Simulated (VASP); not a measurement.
Write the native input for VASP 6.6.1 that does the following.

* Task: single point
* Functional: PBE
* Potentials or basis: VASP PAW PBE potentials, release 64 (O, H, Cl)
* Cutoff: 520 eV
* k mesh: 1 × 1 × 1
* Occupations: fermi-dirac, width 0.05 eV
* Spin: no spin polarisation
* Dipole correction: no
* Further INCAR settings: LREAL = Auto; ALGO = Normal; EDIFF = 1e-06; NBANDS = 44

The structure of H13ClO6 lies in POSCAR:

```
H13ClO6
1.0
    6.1357920000      0.0000000000      0.0000000000
    0.0000000000      6.1357920000      0.0000000000
    0.0000000000      0.0000000000      6.1357920000
O H Cl
6 13 1
Direct
    0.4067934506      0.6289978539      0.9324468626
    0.0926367778      0.0655009166      0.8476004402
    0.9188870809      0.7094275686      0.1224780762
    0.5590150383      0.1885657141      1.0084109761
    0.2618406882      1.0650784772      0.2236223131
    0.6018130993      1.0107904570      0.5737482627
    0.2516219585      0.6262272254      0.9923739266
    0.4001439423      0.6652930869      0.7805349334
    0.0963526795      0.1290134998      0.6956559153
   -0.0498876103      0.1161708220      0.8922564520
    0.8383269837      0.8267881310      0.0347143449
    0.8161130625      0.6159107088      0.1912385557
    0.5607589045      0.3512179031      0.9997242410
    0.5108386986      0.1402100984      0.8519682545
    0.3901533820      1.0833809230      0.1090160814
    0.1609083228      0.9375154829      0.2105514659
    0.4509605280      1.0027067410      0.5313902427
    0.6735886745      1.1269449812      0.5125499691
    1.1787720314      0.1698884186      0.3436720150
    0.9710237896      0.3484146790      0.4121391338
```

One way to write it, as run:

INCAR

```
SYSTEM = H13ClO6
PREC     = Accurate       ! precision mode
ENCUT    = 520            ! plane-wave cutoff, eV
EDIFF    = 1E-6           ! SCF threshold, eV
ISMEAR   = -1             ! smearing method
SIGMA    = 0.05           ! smearing width, eV
LREAL    = Auto         
LASPH    = .True.         ! aspherical terms in the spheres
NELM     = 100            ! most SCF steps
ALGO     = Normal         ! electronic algorithm
ISIF     = 2              ! what is computed and relaxed
LWAVE    = .False.        ! write WAVECAR
LCHARG   = .True.         ! write CHGCAR
GGA      = PE             ! functional
LELF     = .True.         ! ELF
LVHAR    = .True.       
NBANDS   = 44             ! bands
```

KPOINTS

```
Automatic mesh
0
Gamma
  1 1 1
  0 0 0
```

Potentials or basis: VASP PAW PBE potentials, release 64 (O, H, Cl).

Launch:

```sh
$ cat potpaw_PBE.64/O/POTCAR potpaw_PBE.64/H/POTCAR potpaw_PBE.64/Cl/POTCAR > POTCAR
$ mpirun -np 1 vasp_gam > vasp.out
```

Results of the run:

| Item | Value |
| --- | --- |
| Pressure | 0.3 GPa |
| Largest force | 4.331 eV/Å |

Caveat: the k points lie up to 1.02 Å⁻¹ apart, too coarse for converged energies, forces and pressures; the atoms stand as in a frame of molecular dynamics.

Run time: 12 s on 1 thread of AMD EPYC 9R45 96-Core Processor (Zen 5), with other jobs on the host, peak memory 0.26 GiB.
